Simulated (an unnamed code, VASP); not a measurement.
One calculation of Ag, two programs

```xyz
2
Lattice="-3.1913 3.6281 1.4628 3.6281 -3.1913 1.4628 2.0949 2.0949 -0.6630" Properties=species:S:1:pos:R:3 pbc="T T T"
Ag    5.6611   -1.0345    0.7999
Ag   -0.3771    2.9088    1.1314
```

Alike in both runs: task single point; functional BLYP; k mesh 13 × 13 × 12; occupations fermi-dirac, width 0.1 eV; no spin polarisation.

|  | VASP | unnamed code |
| --- | --- | --- |
| version | VASP 6.6.1 | unnamed code |
| potentials or method | VASP PAW PBE potentials, release 64 (Ag) | plane waves (420 eV) with PAW, scalar-relativistic |
| plane-wave cutoff (eV) | 500 | 420 |
| valence electrons in the cell | 22 | 38 |

VASP gave:

* pressure (GPa): -3.7
* traceless stress, the component that is largest in VASP (GPa): 0.26

Question: Which values does the unnamed code return?

Answer: Pressure (GPa): -3.8; traceless stress, the component that is largest in VASP (GPa): 0.27.

VASP's potentials were made for PBE, not for BLYP. VASP's potentials hold 22 valence electrons a cell and the unnamed code's 38, so a difference there can come from the potentials and not from the codes.

Cost of the runs:

- unnamed code: 11 s of wall time on 2 threads of an Arm Neoverse V2, started by `dft run input.yaml --threads 2 --pin off --max-ram 5120MiB --backend cpu --events-out ev --progress --plain --runs-dir out`.

Each time is that of a single run on a host shared with other jobs, which can slow it. A time includes anything else that the run computed. The unnamed code was a development build.
